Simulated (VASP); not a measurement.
Wanted: the native input for a VASP 6.6.1 run.

```yaml
Task: single point
Functional: PBE
Potentials_or_basis: VASP PAW PBE potentials, release 64 (La)
Cutoff: 520 eV
k_mesh: 13 × 13 × 13
Occupations: fermi-dirac, width 0.05 eV
Spin: collinear spin
Starting_moments: "[1.0, 1.0] μB"
Dipole_correction: no
Further_INCAR_settings: ALGO = Normal; EDIFF = 1e-06; NBANDS = 22
```

The structure of La lies in POSCAR:

```
La
1.0
    0.0000000000      3.3392829122      3.3392829122
    3.3392829122      0.0000000000      3.3392829122
    3.3392829122      3.3392829122      0.0000000000
La
2
Direct
    0.1250000000      0.1250000000      0.1250000000
    0.8750000000      0.8750000000      0.8750000000
```

This isn't the form of La at room conditions, which is double hcp.

The input as run:

INCAR

```
  ALGO = Normal
  EDIFF = 1E-6
  ENCUT = 520
  GGA = PE
  ISIF = 2
  ISMEAR = -1
  ISPIN = 2
  LASPH = True
  LCHARG = True
  LELF = True
  LMAXMIX = 6
  LORBIT = 11
  LREAL = False
  LVHAR = True
  LWAVE = False
  MAGMOM = 1 1
  NBANDS = 22
  NELM = 150
  PREC = Accurate
  SIGMA = 0.05
```

KPOINTS

```
k-points
0
Gamma
  13 13 13
```

Potentials or basis: VASP PAW PBE potentials, release 64 (La).

Command:

```bash
$ cat potpaw_PBE.64/La/POTCAR > POTCAR
$ mpirun -np 1 vasp_std > vasp.out
```

It gave:

| Item | Value |
| --- | --- |
| Pressure | 0.0 GPa |
| Band gap on the k mesh | zero (filled and empty bands overlap) |
| Net moment | 0.00 μB per cell |
| Valence electrons inside the program's atomic spheres | La 9.03 |

Caveat: spin-orbit coupling is left out, which moves the levels of the heavy elements.

Wall time 3.9 min on 1 thread of AMD EPYC 9R14 (Zen 4) (shared host), peak memory 0.36 GiB.
